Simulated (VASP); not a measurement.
A run of VASP 6.6.1 is set up as follows.

The input INCAR:

```
ALGO = Normal ; EDIFF = 1E-7
ENCUT = 520 ; GGA = PE
ISIF = 2 ; ISMEAR = 0
LASPH = True ; LCHARG = True
LELF = True ; LREAL = Auto
LUSENCCL = False ; LVHAR = True
LWAVE = False ; NBANDS = 126
NELM = 80 ; PREC = Accurate
SIGMA = 0.1
```

KPOINTS

```
k-points
0
Gamma
  8 6 3
```

File POSCAR:

```
Au
1.0
    4.1581133027      0.0000000000      0.0000000000
    0.0000000000      6.5745544028      0.0000000000
    0.0000000000      0.0000000000     13.9375289824
Au
20
Direct
    0.0000000000     -0.0545442008      0.0162973147
    0.0000000000      0.5509548436      0.0942151586
    0.0000000000      0.3171420686      0.4188569649
    0.5000000000      0.2529482706      0.0537687726
    0.5000000000      0.8347147353      0.1449709095
    0.5000000000      0.0515807578      0.3233710256
    0.5000000000      0.6598124746      0.4203685758
    0.5000000000      0.4469014014      0.2466703430
    0.0000000000      0.1628251009      0.1947606674
    0.0000000000      0.7449426949      0.2865310689
    0.5000000000      0.6828579314      0.9188569649
    0.5000000000      0.4490451564      0.5942151586
    0.0000000000      0.3401875254      0.9203685758
    0.0000000000      0.9484192422      0.8233710256
    0.0000000000      0.1652852647      0.6449709095
    0.0000000000      0.7470517294      0.5537687726
    0.0000000000      0.5530985986      0.7466703430
    0.5000000000      0.2550573051      0.7865310689
    0.5000000000      0.8371748991      0.6947606674
    0.5000000000      1.0545442008      0.5162973147
```

Potentials or basis: VASP PAW PBE potentials, release 64 (Au).

The run is started by

```sh
$ cat potpaw_PBE.64/Au/POTCAR > POTCAR
$ mpirun -np 1 vasp_std > vasp.out
```

**Question.** Estimate the pressure.

**Answer.** -2.1 GPa.

**Question.** Predict the band gap on the k mesh.

**Answer.** Zero (bands 110 and 111 overlap by 1.53 eV).

Stress tensor (GPa, compression positive):
```
-3.32  0.00  0.00
 0.00 -2.69  0.00
 0.00  0.00 -0.20
```

Caveat: spin-orbit coupling is left out, which moves the levels of the heavy elements.

The PBE single point behind this (20 atoms in its input) took 15 min of wall time on one NVIDIA H100 GPU, with one MPI rank of AMD EPYC 7R13 (Zen 3). The host and GPU were shared with other jobs.
